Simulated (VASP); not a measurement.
A run of VASP 6.6.1 is set up as follows.

File INCAR:

```
ALGO     = Normal         # electronic algorithm
EDIFF    = 1E-6           # SCF threshold, eV
ENCUT    = 600            # plane-wave cutoff, eV
GGA      = PE             # functional
GGA_COMPAT= F            
ISIF     = 2              # what is computed and relaxed
ISMEAR   = 0              # smearing method
LASPH    = T              # aspherical terms in the spheres
LCHARG   = T              # write CHGCAR
LELF     = T              # ELF
LREAL    = F              # projectors in reciprocal space
LVHAR    = T            
LWAVE    = F              # write WAVECAR
NBANDS   = 26             # bands
NELM     = 120            # most SCF steps
PREC     = Accurate       # precision mode
SIGMA    = 0.01           # smearing width, eV
```

File KPOINTS:

```
k-points
0
Gamma
  12 12 2
```

The input POSCAR:

```
SiC
1.0
    3.0756940000      0.0000000000      0.0000000000
   -1.5378470000      2.6636290000      0.0000000000
    0.0000000000      0.0000000000     10.0706460000
Si C
4 4
Direct
    0.6666666667      0.3333333333      0.9378420000
    0.3333333333      0.6666666667      0.4378420000
    0.0000000000      0.0000000000      0.6878940000
    0.0000000000      0.0000000000      0.1878940000
    0.6666666667      0.3333333333      0.7498030000
    0.3333333333      0.6666666667      0.2498030000
    0.0000000000      0.0000000000      0.5004600000
    0.0000000000      0.0000000000      0.0004600000
```

Potentials or basis: VASP PAW PBE potentials, release 64 (Si, C).

Run with:

```bash
$ cat potpaw_PBE.64/Si/POTCAR potpaw_PBE.64/C/POTCAR > POTCAR
$ mpirun -np 1 vasp_std > vasp.out
```

Problem. Estimate the band gap on the k mesh.

Solution. 2.23 eV (least direct gap 3.35 eV).

Problem. Predict the pressure.

Solution. 3.7 GPa.

Problem. What does it give for the largest force?

Solution. 0.004 eV/Å.

Forces on the atoms (eV/Å):
```
Si   0.000  0.000 -0.003
Si   0.000  0.000 -0.003
Si   0.000  0.000  0.001
Si   0.000  0.000  0.001
C    0.000  0.000  0.004
C    0.000  0.000  0.004
C    0.000  0.000 -0.002
C    0.000  0.000 -0.002
```

Caveat: the cell stands under pressure. A k mesh can miss the band edges.

Time and hardware: the PBE single point behind this (8 atoms in its input) needed 97 s of wall time on one MPI rank of Intel Xeon 8481C. The host was shared with other jobs, which can slow a run.
